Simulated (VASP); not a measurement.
# P (Im-3m) in VASP: further runs

Runs on P. Level: PBE. Tasks: relaxation of cell and atoms.

Everything below comes from runs of VASP 6.6.1. Logs are shortened: lines on timing, memory, paths and dates and some standing lists are left out, and cuts for length are marked.

## (1) The cell of the first run

The structure is cubic, space group Im-3m (No. 229). Conventional cell: a = 2.610 Å, b = 2.610 Å, c = 2.610 Å, α = 90.00°, β = 90.00°, γ = 90.00°. Within 3.0 Å of P (site symmetry m-3m) lie 14 P at 2.26 to 2.61 Å.

This isn't the form of P at room conditions, which is orthorhombic.

## (2) Relaxation of cell and atoms, PBE, target pressure 120 GPa, at which the enthalpy is minimised

Input file INCAR:

```
  ALGO = Normal
  EDIFF = 1E-6
  EDIFFG = -0.005
  ENCUT = 600
  GGA = PE
  IBRION = 2
  ISIF = 3
  ISMEAR = -1
  LASPH = True
  LCHARG = False
  LREAL = False
  LWAVE = False
  NELM = 100
  NSW = 60
  PREC = Accurate
  PSTRESS = 1200.0
  SIGMA = 0.08
```

Input file KPOINTS:

```
k-points
0
Gamma
  20 20 20
```

Input file POSCAR:

```
P
1.0
   -1.3048697688      1.3048697688      1.3048697688
    1.3048697688     -1.3048697688      1.3048697688
    1.3048697688      1.3048697688     -1.3048697688
P
1
Direct
    0.0000000000      0.0000000000      0.0000000000
```

Potentials or basis: VASP PAW PBE potentials, release 64 (P).

On the command line:

```bash
> cat potpaw_PBE.64/P/POTCAR > POTCAR
> mpirun -np 1 vasp_std > vasp.out
```

OUTCAR:

```text
EDIFF = 1E-6
   EDIFFG = -0.005
   ENCUT = 600
   GGA = PE
   IBRION = 2
   ISIF = 3
   ISMEAR = -1
   LASPH = True
   LREAL = False
   NELM = 100
   NSW = 60
   PREC = Accurate
   PSTRESS = 1200.0

 ion  position               nearest neighbor table
   1  0.000  0.000  0.000-

  LATTYP: Found a body centered cubic cell.
 ALAT       =     2.6097395376

  Lattice vectors:

 A1 = (  -1.3048697688,   1.3048697688,   1.3048697688)
 A2 = (   1.3048697688,  -1.3048697688,   1.3048697688)
 A3 = (   1.3048697688,   1.3048697688,  -1.3048697688)

Analysis of symmetry for initial positions (statically):
=====================================================================
 Subroutine PRICEL returns:
 Original cell was already a primitive cell.

 Routine SETGRP: Setting up the symmetry group for a
 body centered cubic supercell.

 Subroutine GETGRP returns: Found 48 space group operations
 (whereof 48 operations were pure point group operations)
 out of a pool of 48 trial point group operations.

The static configuration has the point symmetry O_h .

Analysis of symmetry for dynamics (positions and initial velocities):
=====================================================================
 Subroutine PRICEL returns:
 Original cell was already a primitive cell.

 Routine SETGRP: Setting up the symmetry group for a
 body centered cubic supercell.

 Subroutine GETGRP returns: Found 48 space group operations
 (whereof 48 operations were pure point group operations)
 out of a pool of 48 trial point group operations.

The dynamic configuration has the point symmetry O_h .

 Subroutine INISYM returns: Found 48 space group operations
 (whereof 48 operations are pure point group operations),
 and found     1 'primitive' translations

----------------------------------------------------------------------------------------

                                     Primitive cell

  volume of cell :       8.8871

  direct lattice vectors                    reciprocal lattice vectors
    -1.304869769  1.304869769  1.304869769     0.000000000  0.383180002  0.383180002
     1.304869769 -1.304869769  1.304869769     0.383180002  0.000000000  0.383180002
     1.304869769  1.304869769 -1.304869769     0.383180002  0.383180002  0.000000000

  length of vectors
     2.260100737  2.260100737  2.260100737     0.541898355  0.541898355  0.541898355

  position of ions in fractional coordinates (direct lattice)
     0.000000000  0.000000000  0.000000000

  ion indices of the primitive-cell ions
   primitive index   ion index
                 1           1

----------------------------------------------------------------------------------------

 KPOINTS: k-points

Automatic generation of k-mesh.
 Grid dimensions read from file:
 generate k-points for:   20   20   20

 Generating k-lattice:

  Cartesian coordinates                     Fractional coordinates (reciprocal lattice)
     0.000000000  0.019159000  0.019159000     0.050000000  0.000000000  0.000000000
     0.019159000  0.000000000  0.019159000     0.000000000  0.050000000  0.000000000
     0.019159000  0.019159000  0.000000000     0.000000000  0.000000000  0.050000000

  Length of vectors
     0.027094918  0.027094918  0.027094918

  Shift w.r.t. Gamma in fractional coordinates (k-lattice)
     0.000000000  0.000000000  0.000000000

 Subroutine IBZKPT returns following result:
 ===========================================

 Found    256 irreducible k-points:

 Following reciprocal coordinates:
            Coordinates               Weight
  0.000000  0.000000  0.000000      1.000000
  0.050000  0.000000  0.000000     12.000000
  0.100000  0.000000  0.000000     12.000000
  0.150000  0.000000  0.000000     12.000000
  0.200000  0.000000  0.000000     12.000000
  0.250000  0.000000  0.000000     12.000000
[... 16 lines left out ...]
  0.200000  0.100000  0.000000     48.000000
  0.250000  0.100000  0.000000     48.000000
 [... further k-points ...]
   k-points           NKPTS =    256   k-points in BZ     NKDIM =    256   number of bands    NBANDS=      6
   number of dos      NEDOS =    301   number of ions     NIONS =      1
   total plane-waves  NPLWV =   5832
   dimension x,y,z NGX =    18 NGY =   18 NGZ =   18
   dimension x,y,z NGXF=    36 NGYF=   36 NGZF=   36
   ions per type =               1
   NGX,Y,Z   is equivalent  to a cutoff of  13.24, 13.24, 13.24 a.u.
   NGXF,Y,Z  is equivalent  to a cutoff of  26.48, 26.48, 26.48 a.u.
 SYSTEM =  unknown system
   PREC   = accura    normal or accurate (medium, high low for compatibility)
   ISTART =      0    job   : 0-new  1-cont  2-samecut
   ICHARG =      2    charge: 1-file 2-atom 10-const
   ISPIN  =      1    spin polarized calculation?
   LNONCOLLINEAR =      F non collinear calculations
   LSORBIT =      F    spin-orbit coupling
   LASPH  =      T    aspherical Exc in radial PAW
   ENCUT  =  600.0 eV  44.10 Ry    6.64 a.u.   4.51  4.51  4.51*2*pi/ulx,y,z
   NELM   =    100;   NELMIN=  2; NELMDL= -5     # of ELM steps
   EDIFF  = 0.1E-05   stopping-criterion for ELM
   LREAL  =      F    real-space projection
   EDIFFG = -.5E-02   stopping-criterion for IOM
   NSW    =     60    number of steps for IOM
   IBRION =      2    ionic relax: 0-MD 1-quasi-New 2-CG
   NFREE  =      1    steps in history (QN), initial steepest desc. (CG)
   ISIF   =      3    stress and relaxation
   ISYM   =      2    0-nonsym 1-usesym 2-fastsym
   POTIM  = 0.5000    time-step for ionic-motion
   TEBEG  =    0.0;   TEEND  =   0.0 temperature during run
   PSTRESS= 1200.0 pullay stress
   NELECT =       5.0000    total number of electrons
   NUPDOWN=      -1.0000    fix difference up-down
   EMIN   =  10.00;   EMAX   =-10.00  energy-range for DOS
   EFERMI =   0.00;   METHOD = LEGACY
   ISMEAR =    -1;   SIGMA  =   0.08  broadening in eV -4-tet -1-fermi 0-gaus
   EFERMI_NEDOS =   21; number of points for ismear=-14 and -15
   IALGO  =     38    algorithm
   IMIX   =      4    mixing-type and parameters
     AMIX     =   0.40;   BMIX     =  1.00
     AMIX_MAG =   1.60;   BMIX_MAG =  1.00
  volume/ion in A,a.u.               =       8.89        59.97
  Fermi-wavevector in a.u.,A,eV,Ry     =   1.351484  2.553935 24.851174  1.826510
  Thomas-Fermi vector in A             =   2.478902
   LORBIT       =      0    0 simple, 1 ext, 2 COOP (PROOUT), +10 PAW based schemes
   GGA     = PE    functional components
   LHFCALC =     F    Hartree Fock is set to
   AEXX    =    0.0000 exact exchange contribution
   IVDW    =     0    specifies the selected vdW correction
   LEPSILON=     F    determine dielectric tensor
   LRPA    =     F    only Hartree local field effects (RPA)
 conjugate gradient relaxation of ions
 non-spin polarized calculation
  energy-cutoff  :      600.00
  volume of cell :        8.89
 maximum number of plane-waves:       321
   NGX =  9   NGY =  9   NGZ =  9

--------------------------------------- Ionic step        1  -------------------------------------------

 number of electron       5.0000001 magnetization

 Free energy of the ion-electron system (eV)
  ---------------------------------------------------
  ext. energy  EPLUGINS =         0.00000000
  ---------------------------------------------------
  free energy    TOTEN  =        -3.39462328 eV

  energy without entropy =       -3.38719969  energy(sigma->0) =       -3.39091149

------------------------ aborting loop because EDIFF is reached ----------------------------------------

  FORCE on cell =-STRESS in cart. coord.  units (eV):
  Direction    XX          YY          ZZ          XY          YZ          ZX
  --------------------------------------------------------------------------------------
  -------------------------------------------------------------------------------------
  Total        6.4787591      6.4787591      6.4787591      0.0000000     -0.0000000      0.0000000
  in kB     1167.9948168   1167.9948168   1167.9948168      0.0000000     -0.0000000      0.0000000
  external PRESSURE =     -32.0051832 kB  Pullay stress =    1200.0000000 kB

 VOLUME and BASIS-vectors are now :
 -----------------------------------------------------------------------------
  energy-cutoff  :      600.00
  volume of cell :        8.89
      direct lattice vectors                 reciprocal lattice vectors
    -1.304869769  1.304869769  1.304869769     0.000000000  0.383180002  0.383180002
     1.304869769 -1.304869769  1.304869769     0.383180002  0.000000000  0.383180002
     1.304869769  1.304869769 -1.304869769     0.383180002  0.383180002  0.000000000
[... 44 lines left out ...]
  FREE ENERGIE OF THE ION-ELECTRON SYSTEM (eV)
  ---------------------------------------------------
  free  energy   TOTEN  =        -3.2201464610 eV

  energy  without entropy=       -3.2124880864  energy(sigma->0) =       -3.21631727

  enthalpy is  TOTEN    =         3.2665794732 eV   P V=        6.4867259342

--------------------------------------- Ionic step        3  -------------------------------------------

 number of electron       5.0000001 magnetization

 Free energy of the ion-electron system (eV)
  ---------------------------------------------------
  ext. energy  EPLUGINS =         0.00000000
  ---------------------------------------------------
  free energy    TOTEN  =        -3.35422905 eV

  energy without entropy =       -3.34677257  energy(sigma->0) =       -3.35050081

 E-fermi :  18.4249     XC(G=0): -13.7670

 val. band max:       18.4234364001   @ k =   0.2500   0.0000   0.0000
 cond. band min:      18.4278221477   @ k =  -0.2500   0.3000   0.2000
 fundamental gap:      0.0043857476
 Fermi energy:        18.4248512778

 k-point     1 :       0.0000    0.0000    0.0000
  band No.  band energies     occupation
      1      -4.1666      2.00000
      2      31.6979      0.00000
      3      31.6979      0.00000
      4      31.6979      0.00000
      5      31.7586      0.00000
      6      31.7586      0.00000

 k-point     2 :       0.0500    0.0000    0.0000
  band No.  band energies     occupation
      1      -4.0611      2.00000
      2      29.6693      0.00000
      3      30.0619      0.00000
      4      31.4022      0.00000
      5      31.5117      0.00000
      6      33.1873      0.00000
[... 181 lines left out ...]
 k-point    23 :       0.2000    0.1000    0.0000
  band No.  band energies     occupation
      1      -1.2284      2.00000
      2      18.6964      0.06492
      3      22.2586      0.00000
      4      25.8708      0.00000
      5      30.8988      0.00000
      6      33.0720      0.00000

 k-point    24 :       0.2500    0.1000    0.0000
  band No.  band energies     occupation
      1      -0.0844      2.00000
      2      15.9434      2.00000
      3      21.4346      0.00000
      4      25.0884      0.00000
      5      30.2005      0.00000
      6      32.8882      0.00000

 [... further k-points ...]
[... 5 lines left out ...]
  --------------------------------------------------------------------------------------
  -------------------------------------------------------------------------------------
  Total        6.6134933      6.6134933      6.6134933     -0.0000000     -0.0000000      0.0000000
  in kB     1199.6655579   1199.6655579   1199.6655579     -0.0000000     -0.0000000      0.0000000
  external PRESSURE =      -0.3344421 kB  Pullay stress =    1200.0000000 kB

 VOLUME and BASIS-vectors are now :
 -----------------------------------------------------------------------------
  energy-cutoff  :      600.00
  volume of cell :        8.83
      direct lattice vectors                 reciprocal lattice vectors
    -1.302188253  1.302188253  1.302188253     0.000000000  0.383969061  0.383969061
     1.302188253 -1.302188253  1.302188253     0.383969061  0.000000000  0.383969061
     1.302188253  1.302188253 -1.302188253     0.383969061  0.383969061  0.000000000

 POSITION                                       TOTAL-FORCE (eV/Angst)
 -----------------------------------------------------------------------------------
      0.00000     -0.00000      0.00000        -0.000000      0.000000     -0.000000
 -----------------------------------------------------------------------------------
    total drift:                               -0.000000      0.000000     -0.000000

  FREE ENERGIE OF THE ION-ELECTRON SYSTEM (eV)
  ---------------------------------------------------
  free  energy   TOTEN  =        -3.3542290492 eV

  energy  without entropy=       -3.3467725657  energy(sigma->0) =       -3.35050081

  enthalpy is  TOTEN    =         3.2611079730 eV   P V=        6.6153370222

 reached required accuracy - stopping structural energy minimisation
```

Wall time 18 s (1 thread of Oxide Virtual Turin-like, shared host); peak memory 0.09 GiB.

Results:

* Free energy: -3.3542 eV
* Relaxed volume: 8.83 Å³/atom
* Relaxed cell: a = 2.255 Å, b = 2.255 Å, c = 2.255 Å, α = 109.47°, β = 109.47°, γ = 109.47°
* Space group after relaxing (to 0.1 Å): Im-3m (No. 229)
* Energy change on relaxing (the run minimises the enthalpy): +40.4 meV/atom
* Ionic steps: 3
* Pressure after relaxing: 120.0 GPa
* Band gap on the k mesh: zero (an odd number of electrons rules out a gap without spin polarisation)

Step by step:
```csv
step,energy change (eV),largest force (eV/Å),pressure (GPa),volume (Å³)
1,0.0000,0.0000,116.80,8.89
2,0.1745,0.0000,130.33,8.66
3,0.0404,0.0000,119.97,8.83
```

Final structure:
```xyz
1
Lattice="-1.3022 1.3022 1.3022 1.3022 -1.3022 1.3022 1.3022 1.3022 -1.3022" Properties=species:S:1:pos:R:3 pbc="T T T"
P     0.0000    0.0000    0.0000
```

Caveat: the cell is relaxed towards a set pressure, so the run minimises the enthalpy, not the energy; an odd number of electrons without spin polarisation forces a metal; a magnetic or distorted state may lie lower.

[end of part 1 of 2]
